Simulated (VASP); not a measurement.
# Pd (Fm-3m) in VASP: single point with PBEsol

Aim: the single point of Pd with PBEsol.

All numbers are computed with VASP 6.6.1; they aren't measurements. Logs are shortened: lines on timing, memory, paths and dates and some standing lists are left out, and cuts for length are marked.

**1. The cell of the first run**

The structure is cubic, space group Fm-3m (No. 225). The conventional cell has a = 3.877 Å, b = 3.877 Å, c = 3.877 Å, α = 90.00°, β = 90.00°, γ = 90.00°. Pd (site symmetry m-3m) has 12 Pd at 2.74 Å within 3.6 Å.

**2. Single point, PBEsol**

Input file INCAR:

```
ALGO     = Normal         # electronic algorithm
EDIFF    = 1E-6           # SCF threshold, eV
ENCUT    = 500            # plane-wave cutoff, eV
GGA      = PS             # functional
GGA_COMPAT= False        
ISIF     = 2              # what is computed and relaxed
ISMEAR   = -1             # smearing method
LASPH    = True           # aspherical terms in the spheres
LCHARG   = False          # write CHGCAR
LREAL    = False          # projectors in reciprocal space
LWAVE    = False          # write WAVECAR
NBANDS   = 11             # bands
NELM     = 120            # most SCF steps
PREC     = Accurate       # precision mode
SIGMA    = 0.1            # smearing width, eV
```

Input file KPOINTS:

```
k-points
0
Gamma
  10 10 10
```

Input file POSCAR:

```
Pd
1.0
    0.0000000000      1.9384155607      1.9384155607
    1.9384155607      0.0000000000      1.9384155607
    1.9384155607      1.9384155607      0.0000000000
Pd
1
Direct
    0.0000000000      0.0000000000      0.0000000000
```

Potentials or basis: VASP PAW PBE potentials, release 64 (Pd).

The run is started by

```
$ cat potpaw_PBE.64/Pd/POTCAR > POTCAR
$ mpirun -np 1 vasp_std > vasp.out
```

OUTCAR:

```text
EDIFF = 1E-6
   ENCUT = 500
   GGA = PS
   ISIF = 2
   ISMEAR = -1
   LASPH = True
   LREAL = False
   NELM = 120
   PREC = Accurate

 ion  position               nearest neighbor table
   1  0.000  0.000  0.000-

  LATTYP: Found a face centered cubic cell.
 ALAT       =     3.8768311214

  Lattice vectors:

 A1 = (   0.0000000000,   1.9384155607,   1.9384155607)
 A2 = (   1.9384155607,   0.0000000000,   1.9384155607)
 A3 = (   1.9384155607,   1.9384155607,   0.0000000000)

Analysis of symmetry for initial positions (statically):
=====================================================================
 Subroutine PRICEL returns:
 Original cell was already a primitive cell.

 Routine SETGRP: Setting up the symmetry group for a
 face centered cubic supercell.

 Subroutine GETGRP returns: Found 48 space group operations
 (whereof 48 operations were pure point group operations)
 out of a pool of 48 trial point group operations.

The static configuration has the point symmetry O_h .

Analysis of symmetry for dynamics (positions and initial velocities):
=====================================================================
 Subroutine PRICEL returns:
 Original cell was already a primitive cell.

 Routine SETGRP: Setting up the symmetry group for a
 face centered cubic supercell.

 Subroutine GETGRP returns: Found 48 space group operations
 (whereof 48 operations were pure point group operations)
 out of a pool of 48 trial point group operations.

The dynamic configuration has the point symmetry O_h .

 Subroutine INISYM returns: Found 48 space group operations
 (whereof 48 operations are pure point group operations),
 and found     1 'primitive' translations

----------------------------------------------------------------------------------------

                                     Primitive cell

  volume of cell :      14.5670

  direct lattice vectors                    reciprocal lattice vectors
     0.000000000  1.938415561  1.938415561    -0.257942626  0.257942626  0.257942626
     1.938415561  0.000000000  1.938415561     0.257942626 -0.257942626  0.257942626
     1.938415561  1.938415561  0.000000000     0.257942626  0.257942626 -0.257942626

  length of vectors
     2.741333575  2.741333575  2.741333575     0.446769734  0.446769734  0.446769734

  position of ions in fractional coordinates (direct lattice)
     0.000000000  0.000000000  0.000000000

  ion indices of the primitive-cell ions
   primitive index   ion index
                 1           1

[... 71 lines left out ...]
   EDIFF  = 0.1E-05   stopping-criterion for ELM
   LREAL  =      F    real-space projection
   EDIFFG = 0.1E-04   stopping-criterion for IOM
   NSW    =      0    number of steps for IOM
   IBRION =     -1    ionic relax: 0-MD 1-quasi-New 2-CG
   NFREE  =      0    steps in history (QN), initial steepest desc. (CG)
   ISIF   =      2    stress and relaxation
   ISYM   =      2    0-nonsym 1-usesym 2-fastsym
   POTIM  = 0.5000    time-step for ionic-motion
   TEBEG  =    0.0;   TEEND  =   0.0 temperature during run
   PSTRESS=    0.0 pullay stress
   NELECT =      10.0000    total number of electrons
   NUPDOWN=      -1.0000    fix difference up-down
   EMIN   =  10.00;   EMAX   =-10.00  energy-range for DOS
   EFERMI =   0.00;   METHOD = LEGACY
   ISMEAR =    -1;   SIGMA  =   0.10  broadening in eV -4-tet -1-fermi 0-gaus
   EFERMI_NEDOS =   21; number of points for ismear=-14 and -15
   IALGO  =     38    algorithm
   IMIX   =      4    mixing-type and parameters
     AMIX     =   0.40;   BMIX     =  1.00
     AMIX_MAG =   1.60;   BMIX_MAG =  1.00
  volume/ion in A,a.u.               =      14.57        98.30
  Fermi-wavevector in a.u.,A,eV,Ry     =   1.444169  2.729083 28.376629  2.085623
  Thomas-Fermi vector in A             =   2.562494
   LORBIT       =      0    0 simple, 1 ext, 2 COOP (PROOUT), +10 PAW based schemes
   GGA     = PS    functional components
   LHFCALC =     F    Hartree Fock is set to
   AEXX    =    0.0000 exact exchange contribution
   IVDW    =     0    specifies the selected vdW correction
   LEPSILON=     F    determine dielectric tensor
   LRPA    =     F    only Hartree local field effects (RPA)
 non-spin polarized calculation
  energy-cutoff  :      500.00
  volume of cell :       14.57
 maximum number of plane-waves:       378
   NGX =  9   NGY =  9   NGZ =  9

 number of electron      10.0000002 magnetization

 Free energy of the ion-electron system (eV)
  ---------------------------------------------------
  ext. energy  EPLUGINS =         0.00000000
  ---------------------------------------------------
  free energy    TOTEN  =        -6.00250402 eV

  energy without entropy =       -5.94816978  energy(sigma->0) =       -5.97533690

 E-fermi :   9.8880     XC(G=0): -13.4565

 val. band max:        9.8455908934   @ k =  -0.4000   0.4000   0.0000
 cond. band min:       9.8894282572   @ k =   0.5000   0.2000   0.0000
 fundamental gap:      0.0438373638
 Fermi energy:         9.8880092613

 k-point     1 :       0.0000    0.0000    0.0000
  band No.  band energies     occupation
      1       2.4951      2.00000
      2       6.9324      2.00000
      3       6.9324      2.00000
      4       6.9324      2.00000
      5       8.5951      2.00000
      6       8.5951      2.00000
      7      26.9669      0.00000
      8      31.8043      0.00000
      9      31.8043      0.00000
     10      31.8043      0.00000
     11      35.9153      0.00000
[... 309 lines left out ...]
 k-point    24 :       0.4000    0.3000    0.0000
  band No.  band energies     occupation
      1       4.8786      2.00000
      2       5.1656      2.00000
      3       8.3478      2.00000
      4       8.8708      1.99992
      5       9.7595      1.56675
      6      10.8639      0.00012
      7      23.5353      0.00000
      8      25.1674      0.00000
      9      25.4675      0.00000
     10      30.7713      0.00000
     11      33.0748      0.00000

 [... further k-points ...]
[... 5 lines left out ...]
  --------------------------------------------------------------------------------------
  -------------------------------------------------------------------------------------
  Total       -0.0220884     -0.0220884     -0.0220884     -0.0000000      0.0000000     -0.0000000
  in kB       -2.4294316     -2.4294316     -2.4294316     -0.0000000      0.0000000     -0.0000000
  external PRESSURE =      -2.4294316 kB  Pullay stress =       0.0000000 kB

 VOLUME and BASIS-vectors are now :
 -----------------------------------------------------------------------------
  energy-cutoff  :      500.00
  volume of cell :       14.57
      direct lattice vectors                 reciprocal lattice vectors
     0.000000000  1.938415561  1.938415561    -0.257942626  0.257942626  0.257942626
     1.938415561  0.000000000  1.938415561     0.257942626 -0.257942626  0.257942626
     1.938415561  1.938415561  0.000000000     0.257942626  0.257942626 -0.257942626

 POSITION                                       TOTAL-FORCE (eV/Angst)
 -----------------------------------------------------------------------------------
      0.00000      0.00000      0.00000         0.000000      0.000000      0.000000
 -----------------------------------------------------------------------------------
    total drift:                                0.000000      0.000000      0.000000

  FREE ENERGIE OF THE ION-ELECTRON SYSTEM (eV)
  ---------------------------------------------------
  free  energy   TOTEN  =        -6.0025040233 eV

  energy  without entropy=       -5.9481697790  energy(sigma->0) =       -5.97533690
```

OSZICAR:

```text
N       E                     dE             d eps       ncg     rms          rms(c)
DAV:   1     0.397515141113E+02    0.39752E+02   -0.51022E+03  1045   0.835E+02
DAV:   2    -0.586787465227E+01   -0.45619E+02   -0.44057E+02  1157   0.178E+02
DAV:   3    -0.637738748456E+01   -0.50951E+00   -0.50766E+00  1250   0.203E+01
DAV:   4    -0.637936617154E+01   -0.19787E-02   -0.19784E-02  1231   0.133E+00
DAV:   5    -0.637938651719E+01   -0.20346E-04   -0.20344E-04  1385   0.125E-01    0.866E+00
DAV:   6    -0.601883189880E+01    0.36055E+00   -0.14775E+00  1265   0.990E+00    0.387E+00
DAV:   7    -0.600721178706E+01    0.11620E-01   -0.34896E-02  1382   0.117E+00    0.201E+00
DAV:   8    -0.600252660652E+01    0.46852E-02   -0.16247E-03  1293   0.383E-01    0.101E-01
DAV:   9    -0.600249985723E+01    0.26749E-04   -0.13938E-04  1373   0.101E-01    0.158E-02
DAV:  10    -0.600250444164E+01   -0.45844E-05   -0.28213E-06  1294   0.155E-02    0.835E-03
DAV:  11    -0.600250402331E+01    0.41833E-06   -0.66029E-08   868   0.206E-03
   1 F= -.60025040E+01 E0= -.59753369E+01  d E =-.543342E-01
```

Run time: 4 s. Hardware: 1 thread of Intel Xeon 8481C, shared host; peak memory 0.13 GiB.

What came out:

```yaml
Free_energy: -6.0025 eV
Pressure: -0.2 GPa
Band_gap_on_the_k_mesh: zero (bands 5 and 6 overlap by 1.61 eV)
```

Caveat: the PAW data sets were made with another functional, which shifts forces and pressure a little.

The gap in the log of VASP goes by the Fermi energy; the results here count the filled bands.